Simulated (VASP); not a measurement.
Input of a VASP 6.6.1 run:

INCAR

```
SYSTEM = ZrOs
ALGO = Normal ; EDIFF = 1E-8
ENCUT = 520 ; ISIF = 2
ISMEAR = -1 ; LASPH = .TRUE.
LCHARG = .FALSE. ; LEFG = .TRUE.
LREAL = .FALSE. ; LWAVE = .FALSE.
NBANDS = 17 ; NELM = 100
PREC = Accurate ; SIGMA = 0.03
```

File KPOINTS:

```
k-points
0
G
  13 13 13
  0 0 0
```

The input POSCAR:

```
ZrOs
1.0
    3.2630000000     -0.0326300000     -0.0326300000
   -0.0326300000      3.2630000000     -0.0326300000
   -0.0326300000     -0.0326300000      3.2630000000
Zr Os
1 1
Direct
    0.5000000000      0.5000000000      0.5000000000
    0.0000000000      0.0000000000      0.0000000000
```

Potentials or basis: VASP PAW LDA potentials, release 64 (Zr_sv, Os).

Launch:

```sh
$ cat potpaw_LDA.64/Zr_sv/POTCAR potpaw_LDA.64/Os/POTCAR > POTCAR
$ mpirun -np 1 vasp_std > vasp.out
```

Question: Predict the band gap on the k mesh.

Answer: Zero (bands 10 and 11 overlap by 1.05 eV).

Question: Predict the pressure.

Answer: -6.9 GPa.

Electric field gradients, principal values (V/Å²):
```
atom   least  middle  greatest (by size)
1 Zr   2.196   2.196              -4.392
2 Os  -6.998  -6.998              13.995
```

Caveat: the cell differs from its parent crystal (equal xy, yz and zx shear strains of -2 %); the cell stands under tension; without QUAD_EFG the Cq values of the log hold for a quadrupole moment of 1 mb, not for the nuclei; spin-orbit coupling is left out, which moves the levels of the heavy elements.

The VASP run behind this (2 atoms in its input) took 58 s of wall time on one MPI rank of Intel Xeon 8481C. The host was shared with other jobs, which can slow a run.
